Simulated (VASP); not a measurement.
Input of a VASP 6.6.1 run:

The input INCAR:

```
SYSTEM = Al6N6O
PREC = Accurate
ENCUT = 520
EDIFF = 1E-6
ISMEAR = 0
SIGMA = 0.05
LREAL = .False.
LASPH = .True.
NELM = 120
ALGO = Normal
ISIF = 2
LWAVE = .False.
LCHARG = .False.
GGA = PE
NELECT = 56.0
NBANDS = 39
GGA_COMPAT = .False.
```

File KPOINTS:

```
regular mesh
0
Gamma
  6 6 4
  0 0 0
```

File POSCAR:

```
Al6N6O
1.0
    0.0000000000      5.4209177894      0.0000000000
    4.6946525174      2.7104588947      0.0000000000
    1.5648841725      2.7104588947     -5.0173032437
Al N O
6 6 1
Direct
    0.3339095018      0.0005761684      0.9982714947
    0.6672428351      0.3339095018      0.9982714947
    0.0005761684      0.6672428351      0.9982714947
    0.1672428351      0.5005761684      0.4982714947
    0.5005761684      0.8339095018      0.4982714947
    0.8339095018      0.1672428351      0.4982714947
    0.4610904982      0.1277571649      0.6167285053
    0.7944238316      0.4610904982      0.6167285053
    0.1277571649      0.7944238316      0.6167285053
    0.2944238316      0.6277571649      0.1167285053
    0.6277571649      0.9610904982      0.1167285053
    0.9610904982      0.2944238316      0.1167285053
   -0.3883127205      0.7783065648      0.8316048280
```

Potentials or basis: VASP PAW PBE potentials, release 64 (Al, N, O).

The run is started by

```sh
$ cat potpaw_PBE.64/Al/POTCAR potpaw_PBE.64/N/POTCAR potpaw_PBE.64/O/POTCAR > POTCAR
$ mpirun -np 1 vasp_std > vasp.out
```

Q: What does it give for the largest force?

A: 11.408 eV/Å.

Forces in eV/Å, atoms in the order of the input:
```
Al   1.578 -0.573 -1.421
Al   2.470  0.681  0.740
Al   0.193 -1.201  0.143
Al   0.006 -0.474  0.635
Al   0.201  1.269 -1.163
Al  -0.001 -0.624 -0.350
N    8.267 -2.359  6.787
N   -3.702 -1.344  1.668
N    0.117  1.554  0.557
N   -0.141 -5.561 -4.399
N    1.712  1.462 -1.647
N   -1.301  0.772 -0.606
O   -9.399  6.396 -0.944
```

Caveat: the cell carries a net charge on a neutralising background, which shifts energy and pressure.

Timing: the PBE single point behind this (13 atoms in its input) took 8.9 min of wall time on one MPI rank of virtual AMD Turin. The host was shared, so the time is rough.
